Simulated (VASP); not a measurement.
# Co (P6_3/mmc) in VASP: notebook

The runs below take Co through single point, with PBE.

Everything below comes from runs of VASP 6.6.1. Logs are shortened: lines on timing, memory, paths and dates and some standing lists are left out, and cuts for length are marked.

## 1. The cell of the first run

The structure is hexagonal, space group P6_3/mmc (No. 194). Conventional cell: a = 2.494 Å, b = 2.494 Å, c = 4.030 Å, α = 90.00°, β = 90.00°, γ = 120.00°. Co (site symmetry -6m2) has 12 Co at 2.48 to 2.49 Å within 3.3 Å.

## 2. Single point, PBE

INCAR

```
PREC     = Accurate       # precision mode
ENCUT    = 520            # plane-wave cutoff, eV
EDIFF    = 1E-6           # SCF threshold, eV
ISMEAR   = 0              # smearing method
SIGMA    = 0.05           # smearing width, eV
LREAL    = F              # projectors in reciprocal space
LASPH    = T              # aspherical terms in the spheres
NELM     = 60             # most SCF steps
ALGO     = Normal         # electronic algorithm
ISIF     = 2              # what is computed and relaxed
LWAVE    = F              # write WAVECAR
LCHARG   = F              # write CHGCAR
GGA      = PE             # functional
NBANDS   = 16             # bands
```

KPOINTS

```
Automatic mesh
0
Gamma
  20 20 12
```

POSCAR

```
Co
1.0
    2.4937131675      0.0000000000      0.0000000000
   -1.2468565838      2.1596189528      0.0000000000
    0.0000000000      0.0000000000      4.0300901878
Co
2
Direct
    0.3333333333      0.6666666667      0.2500000000
    0.6666666667      0.3333333333      0.7500000000
```

Potentials or basis: VASP PAW PBE potentials, release 64 (Co).

The run is started by

```console
> cat potpaw_PBE.64/Co/POTCAR > POTCAR
> mpirun -np 1 vasp_std > vasp.out
```

OUTCAR:

```text
PREC = Accurate
   ENCUT = 520
   EDIFF = 1E-6
   ISMEAR = 0
   LREAL = F
   LASPH = T
   NELM = 60
   ISIF = 2
   GGA = PE

 ion  position               nearest neighbor table
   1  0.333  0.667  0.250-   2 2.48   2 2.48   2 2.48   2 2.48   2 2.48   2 2.48
   2  0.667  0.333  0.750-   1 2.48   1 2.48   1 2.48   1 2.48   1 2.48   1 2.48

  LATTYP: Found a hexagonal cell.
 ALAT       =     2.4937131675
 C/A-ratio  =     1.6161001355

  Lattice vectors:

 A1 = (   2.4937131675,   0.0000000000,   0.0000000000)
 A2 = (  -1.2468565838,   2.1596189528,   0.0000000000)
 A3 = (   0.0000000000,   0.0000000000,   4.0300901878)

Analysis of symmetry for initial positions (statically):
=====================================================================
 Subroutine PRICEL returns:
 Original cell was already a primitive cell.

 Routine SETGRP: Setting up the symmetry group for a
 hexagonal supercell.

 Subroutine GETGRP returns: Found 24 space group operations
 (whereof 12 operations were pure point group operations)
 out of a pool of 24 trial point group operations.

The static configuration has the point symmetry D_3d.
 The point group associated with its full space group is D_6h.

Analysis of symmetry for dynamics (positions and initial velocities):
=====================================================================
 Subroutine PRICEL returns:
 Original cell was already a primitive cell.

 Routine SETGRP: Setting up the symmetry group for a
 hexagonal supercell.

 Subroutine GETGRP returns: Found 24 space group operations
 (whereof 12 operations were pure point group operations)
 out of a pool of 24 trial point group operations.

The dynamic configuration has the point symmetry D_3d.
 The point group associated with its full space group is D_6h.

 Subroutine INISYM returns: Found 24 space group operations
 (whereof 12 operations are pure point group operations),
 and found     1 'primitive' translations

----------------------------------------------------------------------------------------

                                     Primitive cell

  volume of cell :      21.7039

  direct lattice vectors                    reciprocal lattice vectors
     2.493713168  0.000000000  0.000000000     0.401008429  0.231522325  0.000000000
    -1.246856584  2.159618953  0.000000000     0.000000000  0.463044649  0.000000000
     0.000000000  0.000000000  4.030090188     0.000000000  0.000000000  0.248133405

  length of vectors
     2.493713168  2.493713168  4.030090188     0.463044649  0.463044649  0.248133405

  position of ions in fractional coordinates (direct lattice)
     0.333333333  0.666666667  0.250000000
     0.666666667  0.333333333  0.750000000

  ion indices of the primitive-cell ions
   primitive index   ion index
                 1           1
                 2           2

----------------------------------------------------------------------------------------

 KPOINTS: Automatic mesh

Automatic generation of k-mesh.
 Grid dimensions read from file:
 generate k-points for:   20   20   12

 Generating k-lattice:

  Cartesian coordinates                     Fractional coordinates (reciprocal lattice)
     0.020050421  0.011576116  0.000000000     0.050000000  0.000000000  0.000000000
     0.000000000  0.023152232  0.000000000     0.000000000  0.050000000  0.000000000
     0.000000000  0.000000000  0.020677784     0.000000000  0.000000000  0.083333333

  Length of vectors
     0.023152232  0.023152232  0.020677784

  Shift w.r.t. Gamma in fractional coordinates (k-lattice)
     0.000000000  0.000000000  0.000000000

 Subroutine IBZKPT returns following result:
 ===========================================

 Found    308 irreducible k-points:

 Following reciprocal coordinates:
            Coordinates               Weight
  0.000000  0.000000  0.000000      1.000000
  0.050000 -0.000000  0.000000      6.000000
  0.100000 -0.000000  0.000000      6.000000
  0.150000  0.000000  0.000000      6.000000
  0.200000 -0.000000  0.000000      6.000000
  0.250000 -0.000000  0.000000      6.000000
[... 16 lines left out ...]
  0.200000  0.100000  0.000000     12.000000
  0.250000  0.100000  0.000000     12.000000
 [... further k-points ...]
   k-points           NKPTS =    308   k-points in BZ     NKDIM =    308   number of bands    NBANDS=     16
   number of dos      NEDOS =    301   number of ions     NIONS =      2
   total plane-waves  NPLWV =  12000
   dimension x,y,z NGX =    20 NGY =   20 NGZ =   30
   dimension x,y,z NGXF=    40 NGYF=   40 NGZF=   60
   ions per type =               2
   NGX,Y,Z   is equivalent  to a cutoff of  13.33, 13.33, 12.38 a.u.
   NGXF,Y,Z  is equivalent  to a cutoff of  26.67, 26.67, 24.75 a.u.
 SYSTEM =  unknown system
   PREC   = accura    normal or accurate (medium, high low for compatibility)
   ISTART =      0    job   : 0-new  1-cont  2-samecut
   ICHARG =      2    charge: 1-file 2-atom 10-const
   ISPIN  =      1    spin polarized calculation?
   LNONCOLLINEAR =      F non collinear calculations
   LSORBIT =      F    spin-orbit coupling
   LASPH  =      T    aspherical Exc in radial PAW
   ENCUT  =  520.0 eV  38.22 Ry    6.18 a.u.   4.64  4.64  7.49*2*pi/ulx,y,z
   NELM   =     60;   NELMIN=  2; NELMDL= -5     # of ELM steps
   EDIFF  = 0.1E-05   stopping-criterion for ELM
   LREAL  =      F    real-space projection
   EDIFFG = 0.1E-04   stopping-criterion for IOM
   NSW    =      0    number of steps for IOM
   IBRION =     -1    ionic relax: 0-MD 1-quasi-New 2-CG
   NFREE  =      0    steps in history (QN), initial steepest desc. (CG)
   ISIF   =      2    stress and relaxation
   ISYM   =      2    0-nonsym 1-usesym 2-fastsym
   POTIM  = 0.5000    time-step for ionic-motion
   TEBEG  =    0.0;   TEEND  =   0.0 temperature during run
   PSTRESS=    0.0 pullay stress
   NELECT =      18.0000    total number of electrons
   NUPDOWN=      -1.0000    fix difference up-down
   EMIN   =  10.00;   EMAX   =-10.00  energy-range for DOS
   EFERMI =   0.00;   METHOD = LEGACY
   ISMEAR =     0;   SIGMA  =   0.05  broadening in eV -4-tet -1-fermi 0-gaus
   EFERMI_NEDOS =   21; number of points for ismear=-14 and -15
   IALGO  =     38    algorithm
   IMIX   =      4    mixing-type and parameters
     AMIX     =   0.40;   BMIX     =  1.00
     AMIX_MAG =   1.60;   BMIX_MAG =  1.00
  volume/ion in A,a.u.               =      10.85        73.23
  Fermi-wavevector in a.u.,A,eV,Ry     =   1.538106  2.906598 32.188246  2.365769
  Thomas-Fermi vector in A             =   2.644521
   LORBIT       =      0    0 simple, 1 ext, 2 COOP (PROOUT), +10 PAW based schemes
   GGA     = PE    functional components
   LHFCALC =     F    Hartree Fock is set to
   AEXX    =    0.0000 exact exchange contribution
   IVDW    =     0    specifies the selected vdW correction
   LEPSILON=     F    determine dielectric tensor
   LRPA    =     F    only Hartree local field effects (RPA)
 non-spin polarized calculation
 Gauss-broadening in eV      SIGMA  =   0.05
  energy-cutoff  :      520.00
  volume of cell :       21.70
 maximum number of plane-waves:       597
 NGX is ok and might be reduce to    20
   NGX =  9   NGY =  9   NGZ = 15

 number of electron      17.9999996 magnetization

 Free energy of the ion-electron system (eV)
  ---------------------------------------------------
  ext. energy  EPLUGINS =         0.00000000
  ---------------------------------------------------
  free energy    TOTEN  =       -13.59811191 eV

  energy without entropy =      -13.59101155  energy(sigma->0) =      -13.59456173

 E-fermi :  10.1571     XC(G=0): -13.4198

 val. band max:       10.1567268256   @ k =   0.4000   0.2000   0.2500
 cond. band min:      10.1584718276   @ k =   0.3000   0.0500   0.5000
 fundamental gap:      0.0017450020
 Fermi energy:        10.1571334576

 k-point     1 :       0.0000    0.0000    0.0000
  band No.  band energies     occupation
      1       1.3329      2.00000
      2       5.5518      2.00000
      3       8.3552      2.00000
      4       8.3977      2.00000
      5       8.3977      2.00000
      6       8.7325      2.00000
[... 8 lines left out ...]
     15      34.9172      0.00000
     16      34.9180      0.00000

 k-point     2 :       0.0500   -0.0000    0.0000
  band No.  band energies     occupation
      1       1.4210      2.00000
      2       5.6085      2.00000
      3       8.2402      2.00000
      4       8.4405      2.00000
      5       8.4985      2.00000
      6       8.7094      2.00000
[... 8 lines left out ...]
     15      33.3746      0.00000
     16      33.7939      0.00000

 k-point     3 :       0.1000   -0.0000    0.0000
  band No.  band energies     occupation
      1       1.6822      2.00000
      2       5.7696      2.00000
      3       8.0790      2.00000
      4       8.5664      2.00000
      5       8.5915      2.00000
      6       8.6796      2.00000
[... 8 lines left out ...]
     15      32.2869      0.00000
     16      32.4778      0.00000

 k-point     4 :       0.1500    0.0000    0.0000
  band No.  band energies     occupation
      1       2.1073      2.00000
      2       6.0062      2.00000
      3       7.8957      2.00000
      4       8.1642      2.00000
      5       8.5189      2.00000
      6       8.7674      2.00000
[... 8 lines left out ...]
     15      30.8437      0.00000
     16      31.9408      0.00000
[... 324 lines left out ...]
 k-point    22 :       0.1500    0.1000    0.0000
  band No.  band energies     occupation
      1       2.9191      2.00000
      2       6.3840      2.00000
      3       7.5559      2.00000
      4       7.5912      2.00000
      5       8.4305      2.00000
      6       8.5400      2.00000
[... 8 lines left out ...]
     15      26.6625      0.00000
     16      32.2779      0.00000

 k-point    23 :       0.2000    0.1000    0.0000
  band No.  band energies     occupation
      1       3.5948      2.00000
      2       6.5670      2.00000
      3       7.2026      2.00000
      4       7.4467      2.00000
      5       8.3906      2.00000
      6       8.4054      2.00000
[... 8 lines left out ...]
     15      25.6919      0.00000
     16      30.4287      0.00000

 k-point    24 :       0.2500    0.1000    0.0000
  band No.  band energies     occupation
      1       4.3324      2.00000
      2       6.5964      2.00000
      3       6.9087      2.00000
      4       7.4101      2.00000
      5       8.2964      2.00000
      6       8.4291      2.00000
[... 8 lines left out ...]
     15      24.8404      0.00000
     16      28.6246      0.00000

 [... further k-points ...]
[... 5 lines left out ...]
  --------------------------------------------------------------------------------------
  -------------------------------------------------------------------------------------
  Total       -1.5665348     -1.5665348     -1.6667163      0.0000000      0.0000000      0.0000000
  in kB     -115.6411033   -115.6411033   -123.0364738      0.0000000      0.0000000      0.0000000
  external PRESSURE =    -118.1062268 kB  Pullay stress =       0.0000000 kB

 VOLUME and BASIS-vectors are now :
 -----------------------------------------------------------------------------
  energy-cutoff  :      520.00
  volume of cell :       21.70
      direct lattice vectors                 reciprocal lattice vectors
     2.493713168  0.000000000  0.000000000     0.401008429  0.231522325  0.000000000
    -1.246856584  2.159618953  0.000000000     0.000000000  0.463044649  0.000000000
     0.000000000  0.000000000  4.030090188     0.000000000  0.000000000  0.248133405

 POSITION                                       TOTAL-FORCE (eV/Angst)
 -----------------------------------------------------------------------------------
     -0.00000      1.43975      1.00752        -0.000000      0.000000      0.000000
      1.24686      0.71987      3.02257         0.000000     -0.000000      0.000000
 -----------------------------------------------------------------------------------
    total drift:                               -0.000000      0.000000     -0.000000

  FREE ENERGIE OF THE ION-ELECTRON SYSTEM (eV)
  ---------------------------------------------------
  free  energy   TOTEN  =       -13.5981119098 eV

  energy  without entropy=      -13.5910115466  energy(sigma->0) =      -13.59456173
```

It took 2.3 min on 1 thread of Intel Xeon 8259CL, shared host; peak memory 0.2 GiB.

Results:

```yaml
Free_energy: -13.5981 eV
Pressure: -11.8 GPa
Band_gap_on_the_k_mesh: zero (bands 9 and 10 overlap by 1.42 eV)
```

Stress tensor (GPa, compression positive):
```
-11.56   0.00   0.00
  0.00 -11.56   0.00
  0.00   0.00 -12.30
```

Caveat: the cell stands under tension; the run has no spin polarisation.

## 3. Single point, PBE, collinear spin, ferromagnetic start (10.42 Å³/atom)

This run uses another cell than the first one, of 10.42 Å³/atom.

INCAR

```
PREC = Accurate ; ENCUT = 520
EDIFF = 1E-6 ; ISMEAR = 0
SIGMA = 0.05 ; LREAL = F
LASPH = T ; NELM = 150
ALGO = Normal ; ISIF = 2
LWAVE = F ; LCHARG = F
ISPIN = 2 ; MAGMOM = 1.84 1.84
LORBIT = 11 ; LMAXMIX = 4
GGA = PE ; NBANDS = 20
```

KPOINTS is that of step 2.

POSCAR

```
Co
1.0
    2.4604246365      0.0000000000      0.0000000000
   -1.2302123183      2.1307902393      0.0000000000
    0.0000000000      0.0000000000      3.9742836600
Co
2
Direct
    0.3333333333      0.6666666667      0.2500000000
    0.6666666667      0.3333333333      0.7500000000
```

Potentials or basis: VASP PAW PBE potentials, release 64 (Co).

The run is started by

```console
> cat potpaw_PBE.64/Co/POTCAR > POTCAR
> mpirun -np 1 vasp_std > vasp.out
```

It took 6 min on 1 thread of Intel Xeon 8259CL, shared host; peak memory 0.28 GiB.

The run converged. Its results:

| Quantity | Value |
| --- | --- |
| Free energy | -14.0521 eV |
| Pressure | 8.8 GPa |
| Net moment | 3.15 μB per cell |
| Site moments | Co +1.59 μB |
| Valence electrons inside the program's atomic spheres | Co 8.36 |

Stress tensor (GPa, compression positive):
```
8.84 0.00 0.00
0.00 8.84 0.00
0.00 0.00 8.60
```

Levels at points of the mesh, in eV from the Fermi level:
Spin up:
```
           k point  band 8  band 9  band 10  band 11  band 12  band 13  band 14  band 15
(0.00, 0.00, 0.00)   -1.92   -1.92    -0.75    -0.75    -0.07     6.76    22.32    25.29
(0.50, 0.00, 0.00)   -0.61   -0.50    -0.45     1.44     3.55    10.04    10.75    13.14
(0.00, 0.00, 0.50)   -2.70   -1.08    -1.08    -1.08    -1.08    15.55    15.55    23.08
(0.50, 0.00, 0.50)   -1.01   -0.51    -0.51     1.69     1.69     7.65     7.65    18.89
```
Spin down:
```csv
k point,band 3,band 4,band 5,band 6,band 7,band 8,band 9,band 10,band 11,band 12
"(0.00, 0.00, 0.00)",-1.04,-1.02,-1.02,-0.63,-0.63,-0.19,-0.19,-0.12,1.10,1.10
"(0.50, 0.00, 0.00)",-3.43,-1.92,-1.19,-1.09,-0.65,1.24,1.38,1.42,2.67,4.51
"(0.00, 0.00, 0.50)",-1.62,-1.62,-1.09,-1.09,-1.09,-1.09,0.74,0.74,0.74,0.74
"(0.50, 0.00, 0.50)",-2.50,-2.50,-0.08,-0.08,0.26,0.26,1.35,1.35,2.31,2.31
```

Caveat: the cell stands under pressure.

(Continued in part 2 of 2.)
